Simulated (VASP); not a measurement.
# PdSeO in VASP: settings compared, part 2 of 2

VASP 6.6.1.

## Step 3: Single point, PBE

This run uses another cell than the first one.

Input file INCAR:

```
PREC = Accurate
ENCUT = 520
EDIFF = 1E-7
ISMEAR = -1
SIGMA = 0.02
LREAL = F
LASPH = T
NELM = 100
ALGO = Normal
ISIF = 2
LWAVE = F
LCHARG = F
LDIPOL = T
IDIPOL = 3
DIPOL = 0.5 0.5 0.307
GGA = PE
NBANDS = 18
```

Input file KPOINTS:

```
regular mesh
0
Gamma
  12 12 1
```

Input file POSCAR:

```
PdSeO
1.0
    3.3791011233      0.0000000000      0.0000000000
   -1.6895505616      2.9263874148      0.0000000000
    0.0000000000      0.0000000000     29.3526821848
Pd O Se
1 1 1
Direct
    0.0000000000      0.0000000000      0.3116441394
    0.3333333333      0.6666666667      0.3434221210
    0.6666666667      0.3333333333      0.2647815351
```

Potentials or basis: VASP PAW PBE potentials, release 64 (Pd, O, Se).

Launch:

```bash
> cat potpaw_PBE.64/Pd/POTCAR potpaw_PBE.64/O/POTCAR potpaw_PBE.64/Se/POTCAR > POTCAR
> mpirun -np 1 vasp_std > vasp.out
```

OUTCAR:

```text
PREC = Accurate
   ENCUT = 520
   EDIFF = 1E-7
   ISMEAR = -1
   LREAL = F
   LASPH = T
   NELM = 100
   ISIF = 2
   GGA = PE

 ion  position               nearest neighbor table
   1  0.000  0.000  0.312-   2 2.16   2 2.16   2 2.16   3 2.39   3 2.39   3 2.39
   2  0.333  0.667  0.343-   1 2.16   1 2.16   1 2.16
   3  0.667  0.333  0.265-   1 2.39   1 2.39   1 2.39

  LATTYP: Found a hexagonal cell.
 ALAT       =     3.3791011233
 C/A-ratio  =     8.6865355945

  Lattice vectors:

 A1 = (   3.3791011233,   0.0000000000,   0.0000000000)
 A2 = (  -1.6895505616,   2.9263874148,   0.0000000000)
 A3 = (   0.0000000000,   0.0000000000,  29.3526821848)

Analysis of symmetry for initial positions (statically):
=====================================================================
 Subroutine PRICEL returns:
 Original cell was already a primitive cell.

 Routine SETGRP: Setting up the symmetry group for a
 hexagonal supercell.

 Subroutine GETGRP returns: Found  6 space group operations
 (whereof  6 operations were pure point group operations)
 out of a pool of 24 trial point group operations.

The static configuration has the point symmetry C_3v.

Analysis of symmetry for dynamics (positions and initial velocities):
=====================================================================
 Subroutine PRICEL returns:
 Original cell was already a primitive cell.

 Routine SETGRP: Setting up the symmetry group for a
 hexagonal supercell.

 Subroutine GETGRP returns: Found  6 space group operations
 (whereof  6 operations were pure point group operations)
 out of a pool of 24 trial point group operations.

The dynamic configuration has the point symmetry C_3v.

 Subroutine INISYM returns: Found  6 space group operations
 (whereof  6 operations are pure point group operations),
 and found     1 'primitive' translations

[... 111 lines left out ...]
  volume/ion in A,a.u.               =      96.75       652.91
  Fermi-wavevector in a.u.,A,eV,Ry     =   0.692823  1.309245  6.530842  0.480003
  Thomas-Fermi vector in A             =   1.774863
   LORBIT       =      0    0 simple, 1 ext, 2 COOP (PROOUT), +10 PAW based schemes
   GGA     = PE    functional components
   LHFCALC =     F    Hartree Fock is set to
   AEXX    =    0.0000 exact exchange contribution
   IVDW    =     0    specifies the selected vdW correction
   LEPSILON=     F    determine dielectric tensor
   LRPA    =     F    only Hartree local field effects (RPA)
 non-spin polarized calculation
  energy-cutoff  :      520.00
  volume of cell :      290.26
 maximum number of plane-waves:      7844
 NGX is ok and might be reduce to    28
   NGX = 13   NGY = 13   NGZ =109

 number of electron      22.0000001 magnetization

 dipolmoment           0.000000      0.000000      0.149407 electrons x Angstroem

 Free energy of the ion-electron system (eV)
  ---------------------------------------------------
  ext. energy  EPLUGINS =         0.00000000
  ---------------------------------------------------
  free energy    TOTEN  =       -14.03111582 eV

  energy without entropy =      -14.03111346  energy(sigma->0) =      -14.03111464

 E-fermi :  -4.3387     XC(G=0):  -2.1480

 val. band max:       -4.5547012744   @ k =   0.1667   0.0833   0.0000
 cond. band min:      -4.1678839739   @ k =   0.3333   0.3333   0.0000
 fundamental gap:      0.3868173005
 Fermi energy:        -4.3386904588

 k-point     1 :       0.0000    0.0000    0.0000
  band No.  band energies     occupation
      1     -21.5031      2.00000
      2     -18.4770      2.00000
      3      -9.8968      2.00000
      4      -9.8968      2.00000
      5      -9.7373      2.00000
      6      -7.4978      2.00000
[... 376 lines left out ...]
      5      -8.9409      2.00000
      6      -8.4387      2.00000
[... 10 lines left out ...]
     17       5.8298      0.00000
     18       6.2631      0.00000

------------------------ aborting loop because EDIFF is reached ----------------------------------------

 vacuum level on the upper side and lower side of the slab       (xc-potential included)         1.310        -1.354

  FORCE on cell =-STRESS in cart. coord.  units (eV):
  Direction    XX          YY          ZZ          XY          YZ          ZX
  --------------------------------------------------------------------------------------
  -------------------------------------------------------------------------------------
  Total        1.2063491      1.2063491      0.6225167      0.0000000      0.0000000     -0.0000000
  in kB        6.6589047      6.6589047      3.4362187      0.0000000      0.0000000     -0.0000000
  external PRESSURE =       5.5846760 kB  Pullay stress =       0.0000000 kB

 VOLUME and BASIS-vectors are now :
 -----------------------------------------------------------------------------
  energy-cutoff  :      520.00
  volume of cell :      290.26
      direct lattice vectors                 reciprocal lattice vectors
     3.379101123  0.000000000  0.000000000     0.295936690  0.170859127  0.000000000
    -1.689550562  2.926387415  0.000000000     0.000000000  0.341718255  0.000000000
     0.000000000  0.000000000 29.352682185     0.000000000  0.000000000  0.034068437

 POSITION                                       TOTAL-FORCE (eV/Angst)
 -----------------------------------------------------------------------------------
      0.00000      0.00000      9.14759         0.000000      0.000000      0.058598
     -0.00000      1.95092     10.08036        -0.000000     -0.000000      0.244697
      1.68955      0.97546      7.77205         0.000000      0.000000     -0.303295
 -----------------------------------------------------------------------------------
    total drift:                               -0.000000      0.000000      0.000134

  FREE ENERGIE OF THE ION-ELECTRON SYSTEM (eV)
  ---------------------------------------------------
  free  energy   TOTEN  =       -14.0311158154 eV

  energy  without entropy=      -14.0311134636  energy(sigma->0) =      -14.03111464

 vacuum level on the upper side and lower side of the slab         3.165         0.441
```

OSZICAR:

```text
N       E                     dE             d eps       ncg     rms          rms(c)
DAV:   1     0.182919534298E+03    0.18292E+03   -0.73598E+03   692   0.873E+02
DAV:   2     0.689094264366E+01   -0.17603E+03   -0.16342E+03   982   0.181E+02
DAV:   3    -0.168999526204E+02   -0.23791E+02   -0.23511E+02   808   0.824E+01
[... 19 lines left out ...]
DAV:  23    -0.140311134318E+02   -0.26522E-05   -0.71131E-08   636   0.943E-04    0.251E-04
DAV:  24    -0.140311148920E+02   -0.14602E-05   -0.11985E-08   640   0.428E-04    0.200E-04
DAV:  25    -0.140311155178E+02   -0.62576E-06   -0.58533E-09   622   0.345E-04    0.873E-05
DAV:  26    -0.140311157704E+02   -0.25260E-06   -0.18457E-09   610   0.172E-04    0.357E-05
DAV:  27    -0.140311158154E+02   -0.44986E-07    0.47295E-10   662   0.725E-05
   1 F= -.14031116E+02 E0= -.14031115E+02  d E =-.235180E-05
```

Wall time 1.9 min (1 thread of Intel Xeon 6975P-C (Granite Rapids), shared host); peak memory 0.49 GiB.

Results:

```yaml
Free_energy: -14.0311 eV
Largest_force: 0.303 eV/Å
Band_gap_on_the_k_mesh: 0.39 eV (least direct gap 1.01 eV)
```

Forces in eV/Å, atoms in the order of the input:
```
Pd   0.000  0.000  0.059
O    0.000  0.000  0.245
Se   0.000  0.000 -0.303
```

Caveat: semilocal functionals underestimate gaps, and a narrow one can read as zero.

## Step 4: Single point, r2SCAN (strain -3.0%)

Input file POSCAR:

```
PdSeO
1.0
    3.2777280896      0.0000000000      0.0000000000
   -1.6388640448      2.8385957923      0.0000000000
    0.0000000000      0.0000000000     29.3526821848
Pd O Se
1 1 1
Direct
    0.0000000000      0.0000000000      0.3119803488
    0.3333333333      0.6666666667      0.3456208903
    0.6666666667      0.3333333333      0.2622465565
```

Input file INCAR.step1:

```
SYSTEM = PdSeO
PREC     = Accurate       ! precision mode
ENCUT    = 520            ! plane-wave cutoff, eV
ISMEAR   = 0              ! smearing method
SIGMA    = 0.01           ! smearing width, eV
LREAL    = .False.        ! projectors in reciprocal space
LASPH    = .True.         ! aspherical terms in the spheres
NELM     = 100            ! most SCF steps
LDIPOL   = .True.       
IDIPOL   = 3            
DIPOL    = 0.5 0.5 0.307
NBANDS   = 18             ! bands
GGA      = PE             ! functional
ALGO     = Normal         ! electronic algorithm
EDIFF    = 1E-4           ! SCF threshold, eV
LWAVE    = .True.         ! write WAVECAR
LCHARG   = .False.        ! write CHGCAR
```

Input file INCAR.step2:

```
SYSTEM = PdSeO
PREC     = Accurate       ! precision mode
ENCUT    = 520            ! plane-wave cutoff, eV
EDIFF    = 1E-7           ! SCF threshold, eV
ISMEAR   = 0              ! smearing method
SIGMA    = 0.01           ! smearing width, eV
LREAL    = .False.        ! projectors in reciprocal space
LASPH    = .True.         ! aspherical terms in the spheres
NELM     = 100            ! most SCF steps
ALGO     = Normal         ! electronic algorithm
ISIF     = 2              ! what is computed and relaxed
LWAVE    = .False.        ! write WAVECAR
LCHARG   = .False.        ! write CHGCAR
LDIPOL   = .True.       
IDIPOL   = 3            
DIPOL    = 0.5 0.5 0.307
METAGGA  = R2SCAN         ! meta-GGA
LMIXTAU  = .True.       
NBANDS   = 18             ! bands
ISTART   = 1
```

Input file KPOINTS:

```
regular mesh
0
Gamma
  12 12 1
  0 0 0
```

Launch:

```bash
> cat potpaw_PBE.64/Pd/POTCAR potpaw_PBE.64/O/POTCAR potpaw_PBE.64/Se/POTCAR > POTCAR
> cp INCAR.step1 INCAR
> mpirun -np 1 vasp_std > vasp.out
> cp INCAR.step2 INCAR
> mpirun -np 1 vasp_std > vasp.out
```

It took 4.4 min on 1 thread of Intel Xeon 6975P-C (Granite Rapids), shared host; peak memory 0.46 GiB.

It converged, with:

* Free energy: -43.5914 eV
* Largest force: 0.041 eV/Å
* Band gap on the k mesh: 0.43 eV (least direct gap 1.16 eV)

Forces in eV/Å, atoms in the order of the input:
```
Pd   0.000  0.000  0.013
O    0.000  0.000  0.028
Se   0.000  0.000 -0.041
```

Levels at points of the mesh, in eV from the valence-band top:
```tsv
k point	band 7	band 8	band 9	band 10	band 11	band 12	band 13	band 14	band 15	band 16
(0.00, 0.00, 0.00)	-3.13	-2.38	-0.40	-0.25	-0.25	2.97	2.97	4.91	5.54	6.26
(0.50, 0.00, 0.00)	-3.08	-2.63	-1.87	-1.62	-1.04	1.95	2.39	6.52	7.59	9.55
```

Caveat: the cell differs from its parent crystal (strain -3.0%); semilocal functionals underestimate gaps, and a narrow one can read as zero; the PAW data sets were made with another functional, which shifts forces and pressure a little.

## Step 5: Overview

```csv
level,cell,smearing,gap on the mesh (eV),largest force (eV/Å)
PBE,"a = 3.278, b = 3.278, c = 29.353 Å, angles 90.0, 90.0, 120.0°, 3 atoms, atomic positions A",fermi-dirac 0.02 eV,0.30,0.39
PBE,"a = 3.379, b = 3.379, c = 29.353 Å, angles 90.0, 90.0, 120.0°, 3 atoms, atomic positions B",fermi-dirac 0.02 eV,0.39,0.30
r2SCAN,"a = 3.278, b = 3.278, c = 29.353 Å, angles 90.0, 90.0, 120.0°, 3 atoms, atomic positions A",gaussian 0.01 eV,0.43,0.04
```

Alike in all rows: task single point; potentials or basis VASP PAW PBE potentials, release 64 (Pd, O, Se); no spin polarisation; k mesh 12 × 12 × 1; cutoff (eV) 520.

Caveats: semilocal functionals underestimate gaps, and a narrow one can read as zero; the PAW data sets were made with another functional, which shifts forces and pressure a little (at least some runs).

Absolute energies hang on the potentials; compare differences alone.
